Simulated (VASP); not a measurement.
Input of a VASP 6.6.1 run:

INCAR

```
SYSTEM = SnO
PREC = Accurate
ENCUT = 520
EDIFF = 1E-6
ISMEAR = 0
SIGMA = 0.01
LREAL = .False.
LASPH = .True.
NELM = 80
ALGO = Normal
ISIF = 2
LWAVE = .False.
LCHARG = .False.
GGA = PE
IVDW = 12
NBANDS = 28
```

KPOINTS

```
regular mesh
0
Gamma
  10 10 8
  0 0 0
```

The input POSCAR:

```
SnO
1.0
    3.8365550857      0.0000000000      0.0000000000
    0.0000000000      3.8365550857      0.0000000000
    0.0000000000      0.0000000000      4.7594503434
Sn O
2 2
Direct
    0.5000000000      0.0000000000      0.2434679936
    0.0000000000      0.5000000000      0.7565320064
    0.0000000000      0.0000000000      0.0000000000
    0.5000000000      0.5000000000      0.0000000000
```

Potentials or basis: VASP PAW PBE potentials, release 64 (Sn_d, O).

Command:

```bash
$ cat potpaw_PBE.64/Sn_d/POTCAR potpaw_PBE.64/O/POTCAR > POTCAR
$ mpirun -np 1 vasp_std > vasp.out
```

Problem. What does it give for the dispersion energy per atom?

Solution. -0.235 eV.

Problem. Predict the pressure.

Solution. 0.2 GPa.

Problem. What does it give for the band gap on the k mesh?

Solution. Zero (filled and empty bands touch).

Forces in eV/Å, atoms in the order of the input:
```
Sn   0.000  0.000  0.076
Sn   0.000  0.000 -0.076
O    0.000  0.000  0.000
O    0.000  0.000  0.000
```

Caveat: spin-orbit coupling is left out, which moves the levels of the heavy elements; pairwise dispersion overbinds metals, which lowers pressure and volume.

Cost: the PBE+D3(BJ) single point behind this (4 atoms in its input) needed 2.1 min (wall time) on one MPI rank of Intel Xeon Platinum 8488C (Sapphire Rapids). The host was shared with other jobs, which can slow a run.
